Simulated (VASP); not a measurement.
Mg11CuF24 (a cell with a defect), 36 atoms in the cell. The cell holds a defect, 36 atoms: a = 6.632 Å, b = 6.632 Å, c = 9.277 Å, α = 90.00°, β = 90.00°, γ = 88.89°. 

* Program: VASP 6.6.1
* Task: single point
* Functional: PBE
* Potentials or basis: VASP PAW PBE potentials, release 64 (Cu, Mg, F)
* Cutoff: 520 eV
* k mesh: 3 × 3 × 2
* Occupations: fermi-dirac, width 0.01 eV
* Spin: no spin polarisation
* Dipole correction: no
* Charge: -1
* Further INCAR settings: LREAL = Auto; ALGO = Normal; EDIFF = 1e-06; NBANDS = 124; NELECT = 202.0

Potentials or basis: VASP PAW PBE potentials, release 64 (Cu, Mg, F).

Run with:

```console
$ cat potpaw_PBE.64/Cu/POTCAR potpaw_PBE.64/Mg/POTCAR potpaw_PBE.64/F/POTCAR > POTCAR
$ mpirun -np 1 vasp_std > vasp.out
```

Hardware: 1 × NVIDIA H100 80GB with 1 thread of Intel(R) Xeon(R) Platinum 8481C CPU @ 2.70GHz (Sapphire Rapids) (shared host).

Question: How long does it take, and how much memory?

Answer: Wall time 5.4 min on 1 × NVIDIA H100 80GB with 1 thread of Intel(R) Xeon(R) Platinum 8481C CPU @ 2.70GHz (Sapphire Rapids), with other jobs on the host, peak memory 1.5 GiB. Counts: scf iterations 25, k points 10.
